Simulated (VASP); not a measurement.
# TaN (I4/mmm) in VASP: single point with PBEsol

Aim: the single point of TaN with PBEsol.

All numbers are computed with VASP 6.6.1; they aren't measurements. Logs are shortened: lines on timing, memory, paths and dates and some standing lists are left out, and cuts for length are marked.

## (1) The cell of the first run

Symmetry: I4/mmm, No. 139, tetragonal system. The conventional cell has a = 3.094 Å, b = 3.094 Å, c = 4.244 Å, α = 90.00°, β = 90.00°, γ = 90.00°. Within 2.8 Å of Ta (site symmetry 4/mmm) lie 6 N at 2.12 to 2.19 Å. Within 2.8 Å of N (site symmetry 4/mmm) lie 6 Ta at 2.12 to 2.19 Å.

## (2) Single point, PBEsol (strain +0.000 along x and y, -0.030 along z)

INCAR reads:

```
PREC = Accurate
ENCUT = 700
EDIFF = 1E-6
ISMEAR = 0
SIGMA = 0.15
LREAL = F
LASPH = T
NELM = 120
ALGO = Normal
ISIF = 2
LWAVE = F
LCHARG = F
GGA = PS
NBANDS = 16
GGA_COMPAT = F
```

KPOINTS reads:

```
Automatic mesh
0
Gamma
  24 24 24
```

POSCAR reads:

```
TaN
1.0
    0.0000000000      2.1878447036      2.1222093625
    2.1878447036      0.0000000000      2.1222093625
    2.1878447036      2.1878447036      0.0000000000
Ta N
1 1
Direct
    0.5000000000      0.5000000000      0.5000000000
    0.0000000000      0.0000000000      0.0000000000
```

Potentials or basis: VASP PAW PBE potentials, release 64 (Ta_sv_GW, N).

Launch:

```sh
$ cat potpaw_PBE.64/Ta_sv_GW/POTCAR potpaw_PBE.64/N/POTCAR > POTCAR
$ mpirun -np 1 vasp_std > vasp.out
```

OUTCAR:

```text
PREC = Accurate
   ENCUT = 700
   EDIFF = 1E-6
   ISMEAR = 0
   LREAL = F
   LASPH = T
   NELM = 120
   ISIF = 2
   GGA = PS

 ion  position               nearest neighbor table
   1  0.500  0.500  0.500-   2 2.12   2 2.12   2 2.19   2 2.19   2 2.19   2 2.19
   2  0.000  0.000  0.000-   1 2.12   1 2.12   1 2.19   1 2.19   1 2.19   1 2.19

  LATTYP: Found a body centered tetragonal cell.
 ALAT       =     3.0940796522
 C/A-ratio  =     1.3717871555

  Lattice vectors:

 A1 = (   0.0000000000,  -2.1878447036,  -2.1222093625)
 A2 = (   0.0000000000,   2.1878447036,  -2.1222093625)
 A3 = (   2.1878447036,   0.0000000000,   2.1222093625)

Analysis of symmetry for initial positions (statically):
=====================================================================
 Subroutine PRICEL returns:
 Original cell was already a primitive cell.

 Routine SETGRP: Setting up the symmetry group for a
 body centered tetragonal supercell.

 Subroutine GETGRP returns: Found 16 space group operations
 (whereof 16 operations were pure point group operations)
 out of a pool of 16 trial point group operations.

The static configuration has the point symmetry D_4h.

Analysis of symmetry for dynamics (positions and initial velocities):
=====================================================================
 Subroutine PRICEL returns:
 Original cell was already a primitive cell.

 Routine SETGRP: Setting up the symmetry group for a
 body centered tetragonal supercell.

 Subroutine GETGRP returns: Found 16 space group operations
 (whereof 16 operations were pure point group operations)
 out of a pool of 16 trial point group operations.

The dynamic configuration has the point symmetry D_4h.

 Subroutine INISYM returns: Found 16 space group operations
 (whereof 16 operations are pure point group operations),
 and found     1 'primitive' translations

----------------------------------------------------------------------------------------

                                     Primitive cell

  volume of cell :      20.3166

  direct lattice vectors                    reciprocal lattice vectors
     0.000000000  2.187844704  2.122209363    -0.228535416  0.228535416  0.235603522
     2.187844704  0.000000000  2.122209363     0.228535416 -0.228535416  0.235603522
     2.187844704  2.187844704  0.000000000     0.228535416  0.228535416 -0.235603522

  length of vectors
     3.048021822  3.048021822  3.094079652     0.399957363  0.399957363  0.399957363

  position of ions in fractional coordinates (direct lattice)
     0.500000000  0.500000000  0.500000000
     0.000000000  0.000000000  0.000000000

  ion indices of the primitive-cell ions
   primitive index   ion index
                 1           1
                 2           2

----------------------------------------------------------------------------------------

 KPOINTS: Automatic mesh

Automatic generation of k-mesh.
 Grid dimensions read from file:
 generate k-points for:   24   24   24

 Generating k-lattice:

  Cartesian coordinates                     Fractional coordinates (reciprocal lattice)
    -0.009522309  0.009522309  0.009816813     0.041666667  0.000000000  0.000000000
     0.009522309 -0.009522309  0.009816813     0.000000000  0.041666667  0.000000000
     0.009522309  0.009522309 -0.009816813     0.000000000  0.000000000  0.041666667

  Length of vectors
     0.016664890  0.016664890  0.016664890

  Shift w.r.t. Gamma in fractional coordinates (k-lattice)
     0.000000000  0.000000000  0.000000000

 Subroutine IBZKPT returns following result:
 ===========================================

 Found   1063 irreducible k-points:

 Following reciprocal coordinates:
            Coordinates               Weight
  0.000000  0.000000  0.000000      1.000000
  0.041667 -0.000000  0.000000      8.000000
  0.083333 -0.000000  0.000000      8.000000
  0.125000 -0.000000  0.000000      8.000000
  0.166667 -0.000000  0.000000      8.000000
  0.208333 -0.000000  0.000000      8.000000
[... 16 lines left out ...]
  0.416667  0.041667  0.000000      8.000000
  0.458333  0.041667  0.000000      8.000000
 [... further k-points ...]
   k-points           NKPTS =   1063   k-points in BZ     NKDIM =   1063   number of bands    NBANDS=     16
   number of dos      NEDOS =    301   number of ions     NIONS =      2
   total plane-waves  NPLWV =  21952
   dimension x,y,z NGX =    28 NGY =   28 NGZ =   28
   dimension x,y,z NGXF=    56 NGYF=   56 NGZF=   56
   ions per type =               1   1
   NGX,Y,Z   is equivalent  to a cutoff of  15.27, 15.27, 15.04 a.u.
   NGXF,Y,Z  is equivalent  to a cutoff of  30.54, 30.54, 30.09 a.u.
 SYSTEM =  unknown system
   PREC   = accura    normal or accurate (medium, high low for compatibility)
   ISTART =      0    job   : 0-new  1-cont  2-samecut
   ICHARG =      2    charge: 1-file 2-atom 10-const
   ISPIN  =      1    spin polarized calculation?
   LNONCOLLINEAR =      F non collinear calculations
   LSORBIT =      F    spin-orbit coupling
   LASPH  =      T    aspherical Exc in radial PAW
   ENCUT  =  700.0 eV  51.45 Ry    7.17 a.u.   6.58  6.58  6.67*2*pi/ulx,y,z
   NELM   =    120;   NELMIN=  2; NELMDL= -5     # of ELM steps
   EDIFF  = 0.1E-05   stopping-criterion for ELM
   LREAL  =      F    real-space projection
   EDIFFG = 0.1E-04   stopping-criterion for IOM
   NSW    =      0    number of steps for IOM
   IBRION =     -1    ionic relax: 0-MD 1-quasi-New 2-CG
   NFREE  =      0    steps in history (QN), initial steepest desc. (CG)
   ISIF   =      2    stress and relaxation
   ISYM   =      2    0-nonsym 1-usesym 2-fastsym
   POTIM  = 0.5000    time-step for ionic-motion
   TEBEG  =    0.0;   TEEND  =   0.0 temperature during run
   PSTRESS=    0.0 pullay stress
   NELECT =      18.0000    total number of electrons
   NUPDOWN=      -1.0000    fix difference up-down
   EMIN   =  10.00;   EMAX   =-10.00  energy-range for DOS
   EFERMI =   0.00;   METHOD = LEGACY
   ISMEAR =     0;   SIGMA  =   0.15  broadening in eV -4-tet -1-fermi 0-gaus
   EFERMI_NEDOS =   21; number of points for ismear=-14 and -15
   IALGO  =     38    algorithm
   IMIX   =      4    mixing-type and parameters
     AMIX     =   0.40;   BMIX     =  1.00
     AMIX_MAG =   1.60;   BMIX_MAG =  1.00
  volume/ion in A,a.u.               =      10.16        68.55
  Fermi-wavevector in a.u.,A,eV,Ry     =   1.572348  2.971306 33.637376  2.472277
  Thomas-Fermi vector in A             =   2.673796
   LORBIT       =      0    0 simple, 1 ext, 2 COOP (PROOUT), +10 PAW based schemes
   GGA     = PS    functional components
   LHFCALC =     F    Hartree Fock is set to
   AEXX    =    0.0000 exact exchange contribution
   IVDW    =     0    specifies the selected vdW correction
   LEPSILON=     F    determine dielectric tensor
   LRPA    =     F    only Hartree local field effects (RPA)
 non-spin polarized calculation
 Gauss-broadening in eV      SIGMA  =   0.15
  energy-cutoff  :      700.00
  volume of cell :       20.32
 maximum number of plane-waves:       887
   NGX = 13   NGY = 13   NGZ = 13

 number of electron      17.9999999 magnetization

 Free energy of the ion-electron system (eV)
  ---------------------------------------------------
  ext. energy  EPLUGINS =         0.00000000
  ---------------------------------------------------
  free energy    TOTEN  =       -25.71278287 eV

  energy without entropy =      -25.70389045  energy(sigma->0) =      -25.70833666

 E-fermi :  14.3600     XC(G=0): -14.2258

 val. band max:       14.3590983709   @ k =   0.2500   0.0833   0.0000
 cond. band min:      14.3645457277   @ k =  -0.3750   0.2500   0.2083
 fundamental gap:      0.0054473567
 Fermi energy:        14.3599641450

 k-point     1 :       0.0000    0.0000    0.0000
  band No.  band energies     occupation
      1     -55.0623      2.00000
      2     -21.2325      2.00000
      3     -21.2325      2.00000
      4     -21.2292      2.00000
      5      -4.8103      2.00000
      6      10.3782      2.00000
[... 8 lines left out ...]
     15      23.5086      0.00000
     16      38.7611      0.00000

 k-point     2 :       0.0417   -0.0000    0.0000
  band No.  band energies     occupation
      1     -55.0611      2.00000
      2     -21.2506      2.00000
      3     -21.2346      2.00000
      4     -21.2315      2.00000
      5      -4.7634      2.00000
      6      10.1382      2.00000
[... 8 lines left out ...]
     15      23.6481      0.00000
     16      38.1460      0.00000

 k-point     3 :       0.0833   -0.0000    0.0000
  band No.  band energies     occupation
      1     -55.0575      2.00000
      2     -21.3062      2.00000
      3     -21.2406      2.00000
      4     -21.2353      2.00000
      5      -4.6250      2.00000
      6       9.5515      2.00000
[... 8 lines left out ...]
     15      24.0535      0.00000
     16      36.7917      0.00000

 k-point     4 :       0.1250   -0.0000    0.0000
  band No.  band energies     occupation
      1     -55.0520      2.00000
      2     -21.3936      2.00000
      3     -21.2503      2.00000
      4     -21.2411      2.00000
      5      -4.4022      2.00000
      6       8.8152      2.00000
[... 8 lines left out ...]
     15      24.6847      0.00000
     16      35.2835      0.00000
[... 324 lines left out ...]
 k-point    22 :       0.3750    0.0417    0.0000
  band No.  band energies     occupation
      1     -55.0031      2.00000
      2     -22.0867      2.00000
      3     -21.3447      2.00000
      4     -21.2907      2.00000
      5      -2.2089      2.00000
      6       4.6417      2.00000
[... 8 lines left out ...]
     15      26.7819      0.00000
     16      28.5150      0.00000

 k-point    23 :       0.4167    0.0417    0.0000
  band No.  band energies     occupation
      1     -54.9969      2.00000
      2     -22.1688      2.00000
      3     -21.3525      2.00000
      4     -21.3000      2.00000
      5      -1.8629      2.00000
      6       4.1553      2.00000
[... 8 lines left out ...]
     15      26.7027      0.00000
     16      27.5324      0.00000

 k-point    24 :       0.4583    0.0417    0.0000
  band No.  band energies     occupation
      1     -54.9928      2.00000
      2     -22.2236      2.00000
      3     -21.3564      2.00000
      4     -21.3079      2.00000
      5      -1.6094      2.00000
      6       3.8117      2.00000
[... 8 lines left out ...]
     15      26.6669      0.00000
     16      26.8285      0.00000

 [... further k-points ...]

------------------------ aborting loop because EDIFF is reached ----------------------------------------

  FORCE on cell =-STRESS in cart. coord.  units (eV):
  Direction    XX          YY          ZZ          XY          YZ          ZX
  --------------------------------------------------------------------------------------
  -------------------------------------------------------------------------------------
  Total        0.5949543      0.5949543      3.6071677      0.0000000      0.0000000      0.0000000
  in kB       46.9183788     46.9183788    284.4629468      0.0000000      0.0000000      0.0000000
  external PRESSURE =     126.0999014 kB  Pullay stress =       0.0000000 kB

 VOLUME and BASIS-vectors are now :
 -----------------------------------------------------------------------------
  energy-cutoff  :      700.00
  volume of cell :       20.32
      direct lattice vectors                 reciprocal lattice vectors
     0.000000000  2.187844704  2.122209363    -0.228535416  0.228535416  0.235603522
     2.187844704  0.000000000  2.122209363     0.228535416 -0.228535416  0.235603522
     2.187844704  2.187844704  0.000000000     0.228535416  0.228535416 -0.235603522

 POSITION                                       TOTAL-FORCE (eV/Angst)
 -----------------------------------------------------------------------------------
      2.18784      2.18784      2.12221         0.000000     -0.000000      0.000000
      0.00000      0.00000      0.00000        -0.000000      0.000000      0.000000
 -----------------------------------------------------------------------------------
    total drift:                                0.000000      0.000000      0.000000

  FREE ENERGIE OF THE ION-ELECTRON SYSTEM (eV)
  ---------------------------------------------------
  free  energy   TOTEN  =       -25.7127828665 eV

  energy  without entropy=      -25.7038904500  energy(sigma->0) =      -25.70833666
```

Wall time 11 min (1 thread of Intel Xeon Platinum 8375C at 2.90GHz (Ice Lake), shared host); peak memory 0.67 GiB.

What came out:

* Free energy: -25.7128 eV
* Pressure: 12.6 GPa
* Band gap on the k mesh: zero (bands 9 and 10 overlap by 4.28 eV)

Stress tensor (GPa, compression positive):
```
 4.69  0.00  0.00
 0.00  4.69  0.00
 0.00  0.00 28.45
```

Caveat: the cell differs from its parent crystal (strain +0.000 along x and y, -0.030 along z); the stress differs along the axes, from 5 to 28 GPa; the PAW data sets were made with another functional, which shifts forces and pressure a little; spin-orbit coupling is left out, which moves the levels of the heavy elements.
